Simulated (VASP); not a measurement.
# O (Pm-3m) in VASP: single point with PBEsol

Aim: the single point of O with PBEsol.

Everything below comes from runs of VASP 6.6.1. Logs are shortened: lines on timing, memory, paths and dates and some standing lists are left out, and cuts for length are marked.

## (1) The cell of the first run

Symmetry: Pm-3m, No. 221, cubic system. Conventional cell: a = 4.043 Å, b = 4.043 Å, c = 4.043 Å, α = 90.00°, β = 90.00°, γ = 90.00°. O (site symmetry 4/mmm) has 8 O at 2.86 Å within 3.8 Å.

## (2) Single point, PBEsol

Input file INCAR:

```
PREC     = Accurate       # precision mode
ENCUT    = 600            # plane-wave cutoff, eV
EDIFF    = 1E-6           # SCF threshold, eV
ISMEAR   = -1             # smearing method
SIGMA    = 0.3            # smearing width, eV
LREAL    = F              # projectors in reciprocal space
LASPH    = T              # aspherical terms in the spheres
NELM     = 120            # most SCF steps
ALGO     = Normal         # electronic algorithm
ISIF     = 2              # what is computed and relaxed
LWAVE    = F              # write WAVECAR
LCHARG   = F              # write CHGCAR
GGA      = PS             # functional
NBANDS   = 16             # bands
GGA_COMPAT= F
```

Input file KPOINTS:

```
Automatic mesh
0
Gamma
  6 6 6
```

Input file POSCAR:

```
O
1.0
    4.0427080000      0.0000000000      0.0000000000
    0.0000000000      4.0427080000      0.0000000000
    0.0000000000      0.0000000000      4.0427080000
O
3
Direct
    0.5000000000      0.5000000000      0.0000000000
    0.5000000000      0.0000000000      0.5000000000
    0.0000000000      0.5000000000      0.5000000000
```

Potentials or basis: VASP PAW PBE potentials, release 64 (O).

Command:

```sh
cat potpaw_PBE.64/O/POTCAR > POTCAR
mpirun -np 1 vasp_std > vasp.out
```

OUTCAR:

```text
PREC = Accurate
   ENCUT = 600
   EDIFF = 1E-6
   ISMEAR = -1
   LREAL = F
   LASPH = T
   NELM = 120
   ISIF = 2
   GGA = PS

 ion  position               nearest neighbor table
   1  0.500  0.500  0.000-
   2  0.500  0.000  0.500-
   3  0.000  0.500  0.500-

  LATTYP: Found a simple cubic cell.
 ALAT       =     4.0427080000

  Lattice vectors:

 A1 = (   4.0427080000,   0.0000000000,   0.0000000000)
 A2 = (   0.0000000000,   4.0427080000,   0.0000000000)
 A3 = (   0.0000000000,   0.0000000000,   4.0427080000)

Analysis of symmetry for initial positions (statically):
=====================================================================
 Subroutine PRICEL returns:
 Original cell was already a primitive cell.

 Routine SETGRP: Setting up the symmetry group for a
 simple cubic supercell.

 Subroutine GETGRP returns: Found 48 space group operations
 (whereof 48 operations were pure point group operations)
 out of a pool of 48 trial point group operations.

The static configuration has the point symmetry O_h .

Analysis of symmetry for dynamics (positions and initial velocities):
=====================================================================
 Subroutine PRICEL returns:
 Original cell was already a primitive cell.

 Routine SETGRP: Setting up the symmetry group for a
 simple cubic supercell.

 Subroutine GETGRP returns: Found 48 space group operations
 (whereof 48 operations were pure point group operations)
 out of a pool of 48 trial point group operations.

The dynamic configuration has the point symmetry O_h .

 Subroutine INISYM returns: Found 48 space group operations
 (whereof 48 operations are pure point group operations),
 and found     1 'primitive' translations

----------------------------------------------------------------------------------------

                                     Primitive cell

  volume of cell :      66.0719

  direct lattice vectors                    reciprocal lattice vectors
     4.042708000  0.000000000  0.000000000     0.247358949  0.000000000  0.000000000
     0.000000000  4.042708000  0.000000000     0.000000000  0.247358949  0.000000000
     0.000000000  0.000000000  4.042708000     0.000000000  0.000000000  0.247358949

  length of vectors
     4.042708000  4.042708000  4.042708000     0.247358949  0.247358949  0.247358949

  position of ions in fractional coordinates (direct lattice)
     0.500000000  0.500000000  0.000000000
     0.500000000  0.000000000  0.500000000
     0.000000000  0.500000000  0.500000000

  ion indices of the primitive-cell ions
   primitive index   ion index
                 1           1
                 2           2
                 3           3

----------------------------------------------------------------------------------------

 KPOINTS: Automatic mesh

Automatic generation of k-mesh.
 Grid dimensions read from file:
 generate k-points for:    6    6    6

 Generating k-lattice:

  Cartesian coordinates                     Fractional coordinates (reciprocal lattice)
     0.041226491  0.000000000  0.000000000     0.166666667  0.000000000  0.000000000
     0.000000000  0.041226491  0.000000000     0.000000000  0.166666667  0.000000000
     0.000000000  0.000000000  0.041226491     0.000000000  0.000000000  0.166666667

  Length of vectors
     0.041226491  0.041226491  0.041226491

  Shift w.r.t. Gamma in fractional coordinates (k-lattice)
     0.000000000  0.000000000  0.000000000

 Subroutine IBZKPT returns following result:
 ===========================================

 Found     20 irreducible k-points:

 Following reciprocal coordinates:
            Coordinates               Weight
  0.000000  0.000000  0.000000      1.000000
  0.166667  0.000000  0.000000      6.000000
  0.333333  0.000000  0.000000      6.000000
  0.500000  0.000000  0.000000      3.000000
  0.166667  0.166667  0.000000     12.000000
  0.333333  0.166667  0.000000     24.000000
[... 12 lines left out ...]
  0.500000  0.500000  0.333333      6.000000
  0.500000  0.500000  0.500000      1.000000
   k-points           NKPTS =     20   k-points in BZ     NKDIM =     20   number of bands    NBANDS=     16
   number of dos      NEDOS =    301   number of ions     NIONS =      3
   total plane-waves  NPLWV =  32768
   dimension x,y,z NGX =    32 NGY =   32 NGZ =   32
   dimension x,y,z NGXF=    64 NGYF=   64 NGZF=   64
   ions per type =               3
   NGX,Y,Z   is equivalent  to a cutoff of  13.16, 13.16, 13.16 a.u.
   NGXF,Y,Z  is equivalent  to a cutoff of  26.32, 26.32, 26.32 a.u.
 SYSTEM =  unknown system
   PREC   = accura    normal or accurate (medium, high low for compatibility)
   ISTART =      0    job   : 0-new  1-cont  2-samecut
   ICHARG =      2    charge: 1-file 2-atom 10-const
   ISPIN  =      1    spin polarized calculation?
   LNONCOLLINEAR =      F non collinear calculations
   LSORBIT =      F    spin-orbit coupling
   LASPH  =      T    aspherical Exc in radial PAW
   ENCUT  =  600.0 eV  44.10 Ry    6.64 a.u.   8.07  8.07  8.07*2*pi/ulx,y,z
   NELM   =    120;   NELMIN=  2; NELMDL= -5     # of ELM steps
   EDIFF  = 0.1E-05   stopping-criterion for ELM
   LREAL  =      F    real-space projection
   EDIFFG = 0.1E-04   stopping-criterion for IOM
   NSW    =      0    number of steps for IOM
   IBRION =     -1    ionic relax: 0-MD 1-quasi-New 2-CG
   NFREE  =      0    steps in history (QN), initial steepest desc. (CG)
   ISIF   =      2    stress and relaxation
   ISYM   =      2    0-nonsym 1-usesym 2-fastsym
   POTIM  = 0.5000    time-step for ionic-motion
   TEBEG  =    0.0;   TEEND  =   0.0 temperature during run
   PSTRESS=    0.0 pullay stress
   NELECT =      18.0000    total number of electrons
   NUPDOWN=      -1.0000    fix difference up-down
   EMIN   =  10.00;   EMAX   =-10.00  energy-range for DOS
   EFERMI =   0.00;   METHOD = LEGACY
   ISMEAR =    -1;   SIGMA  =   0.30  broadening in eV -4-tet -1-fermi 0-gaus
   EFERMI_NEDOS =   21; number of points for ismear=-14 and -15
   IALGO  =     38    algorithm
   IMIX   =      4    mixing-type and parameters
     AMIX     =   0.40;   BMIX     =  1.00
     AMIX_MAG =   1.60;   BMIX_MAG =  1.00
  volume/ion in A,a.u.               =      22.02       148.63
  Fermi-wavevector in a.u.,A,eV,Ry     =   1.061272  2.005513 15.324212  1.126298
  Thomas-Fermi vector in A             =   2.196682
   LORBIT       =      0    0 simple, 1 ext, 2 COOP (PROOUT), +10 PAW based schemes
   GGA     = PS    functional components
   LHFCALC =     F    Hartree Fock is set to
   AEXX    =    0.0000 exact exchange contribution
   IVDW    =     0    specifies the selected vdW correction
   LEPSILON=     F    determine dielectric tensor
   LRPA    =     F    only Hartree local field effects (RPA)
 non-spin polarized calculation
  energy-cutoff  :      600.00
  volume of cell :       66.07
 maximum number of plane-waves:      2272
   NGX = 17   NGY = 17   NGZ = 17

 number of electron      18.0000012 magnetization

 Free energy of the ion-electron system (eV)
  ---------------------------------------------------
  ext. energy  EPLUGINS =         0.00000000
  ---------------------------------------------------
  free energy    TOTEN  =        -5.27927915 eV

  energy without entropy =       -3.12415352  energy(sigma->0) =       -4.20171634

 E-fermi :  -5.5094     XC(G=0):  -7.0449

 val. band max:       -5.5384630150   @ k =   0.1667   0.1667   0.0000
 cond. band min:      -5.5013479420   @ k =   0.3333   0.3333   0.3333
 fundamental gap:      0.0371150731
 Fermi energy:        -5.5094276845

 k-point     1 :       0.0000    0.0000    0.0000
  band No.  band energies     occupation
      1     -21.4455      2.00000
      2     -20.5135      2.00000
      3     -20.5135      2.00000
      4      -6.9140      1.98165
      5      -6.9140      1.98165
      6      -6.9140      1.98165
[... 8 lines left out ...]
     15      10.5466      0.00000
     16      10.5466      0.00000

 k-point     2 :       0.1667    0.0000    0.0000
  band No.  band energies     occupation
      1     -21.3924      2.00000
      2     -20.5707      2.00000
      3     -20.5109      2.00000
      4      -6.8424      1.97675
      5      -6.8424      1.97675
      6      -6.8399      1.97657
[... 8 lines left out ...]
     15       9.7959      0.00000
     16      10.8424      0.00000

 k-point     3 :       0.3333    0.0000    0.0000
  band No.  band energies     occupation
      1     -21.2539      2.00000
      2     -20.7172      2.00000
      3     -20.5055      2.00000
      4      -6.6638      1.95825
      5      -6.6638      1.95825
      6      -6.6129      1.95071
[... 8 lines left out ...]
     15       9.8058      0.00000
     16      11.5198      0.00000

 k-point     4 :       0.5000    0.0000    0.0000
  band No.  band energies     occupation
      1     -21.1411      2.00000
      2     -20.8339      2.00000
      3     -20.5027      2.00000
      4      -6.5384      1.93724
      5      -6.5384      1.93724
      6      -6.3250      1.87622
[... 8 lines left out ...]
     15      10.1222      0.00000
     16      11.9058      0.00000
[... 248 lines left out ...]
 k-point    18 :       0.5000    0.3333    0.3333
  band No.  band energies     occupation
      1     -20.8878      2.00000
      2     -20.8072      2.00000
      3     -20.7271      2.00000
      4      -7.4865      1.99726
      5      -6.8111      1.97423
      6      -6.7275      1.96609
[... 8 lines left out ...]
     15       9.3559      0.00000
     16      10.0358      0.00000

 k-point    19 :       0.5000    0.5000    0.3333
  band No.  band energies     occupation
      1     -20.8042      2.00000
      2     -20.8028      2.00000
      3     -20.8028      2.00000
      4      -7.6109      1.99819
      5      -6.8983      1.98067
      6      -6.7554      1.96906
[... 8 lines left out ...]
     15       9.1590      0.00000
     16      10.1056      0.00000

 k-point    20 :       0.5000    0.5000    0.5000
  band No.  band energies     occupation
      1     -20.7984      2.00000
      2     -20.7984      2.00000
      3     -20.7984      2.00000
      4      -7.7567      1.99888
      5      -6.8840      1.97973
      6      -6.8840      1.97973
[... 8 lines left out ...]
     15       9.8796      0.00000
     16       9.8796      0.00000

------------------------ aborting loop because EDIFF is reached ----------------------------------------

  FORCE on cell =-STRESS in cart. coord.  units (eV):
  Direction    XX          YY          ZZ          XY          YZ          ZX
  --------------------------------------------------------------------------------------
  -------------------------------------------------------------------------------------
  Total       -4.2131203     -4.2131203     -4.2131203     -0.0000000      0.0000000     -0.0000000
  in kB     -102.1638665   -102.1638665   -102.1638665     -0.0000000      0.0000000     -0.0000000
  external PRESSURE =    -102.1638665 kB  Pullay stress =       0.0000000 kB

 VOLUME and BASIS-vectors are now :
 -----------------------------------------------------------------------------
  energy-cutoff  :      600.00
  volume of cell :       66.07
      direct lattice vectors                 reciprocal lattice vectors
     4.042708000  0.000000000  0.000000000     0.247358949  0.000000000  0.000000000
     0.000000000  4.042708000  0.000000000     0.000000000  0.247358949  0.000000000
     0.000000000  0.000000000  4.042708000     0.000000000  0.000000000  0.247358949

 POSITION                                       TOTAL-FORCE (eV/Angst)
 -----------------------------------------------------------------------------------
      2.02135      2.02135      0.00000         0.000000      0.000000      0.000000
      2.02135      0.00000      2.02135         0.000000      0.000000      0.000000
      0.00000      2.02135      2.02135         0.000000      0.000000      0.000000
 -----------------------------------------------------------------------------------
    total drift:                                0.000000     -0.000000     -0.000000

  FREE ENERGIE OF THE ION-ELECTRON SYSTEM (eV)
  ---------------------------------------------------
  free  energy   TOTEN  =        -5.2792791531 eV

  energy  without entropy=       -3.1241535240  energy(sigma->0) =       -4.20171634
```

Wall time 26 s (1 thread of Intel Xeon (Emerald Rapids), shared host); peak memory 0.17 GiB.

Results:

- Free energy: -5.2793 eV
- Pressure: -10.2 GPa
- Band gap on the k mesh: zero (bands 9 and 10 overlap by 0.75 eV)

Caveat: the cell stands under tension; so wide a smearing shifts energies and pressures; the nearest neighbours stand farther apart than a usual bond; the PAW data sets were made with another functional, which shifts forces and pressure a little.

The gap in the log of VASP goes by the Fermi energy; the results here count the filled bands.